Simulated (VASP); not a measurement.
PbSeS, a slab with vacuum:

```
Pb S Se
1.0
     3.89399    0.00000    0.00000
    -1.94699    3.37229    0.00000
     0.00000    0.00000   30.13158
Pb S Se
1 1 1
Direct
  0.00000 0.00000 0.30042
  0.33333 0.66667 0.35051
  0.66667 0.33333 0.24514
```

Base run:

| Property | Result |
| --- | --- |
| Program | VASP 6.6.1 |
| Functional | r2SCANh |
| Potentials or basis | VASP PAW PBE potentials, release 64 (Pb_d, S, Se) |
| Cutoff | 520 eV |
| k mesh | 6 × 6 × 1 |
| Occupations | gaussian, width 0.01 eV |
| Spin | no spin polarisation |

Its results: band gap on the k mesh 0.89 eV (least direct gap 1.24 eV); largest force 0.171 eV/Å.

Problem. The run is repeated on the same cell with these changes: functional from r2SCANh to HSE06; share of exact exchange from 0.1 to 0.25. What comes out?

Solution. Band gap on the k mesh 0.80 eV (least direct gap 1.17 eV); largest force 0.273 eV/Å.

Caveats: the PAW data sets were made with another functional, which shifts forces and pressure a little; spin-orbit coupling is left out, which moves the levels of the heavy elements.

A k mesh can miss the band edges.

Wall times with 3 atoms in the input: r2SCANh single point, 81 min; HSE06 single point, 2 h. They ran on one MPI rank of virtual AMD Turin. Launch command: `mpirun -np 1 vasp_std > vasp.out`. This isn't a like-for-like benchmark. The hosts were shared with other jobs.
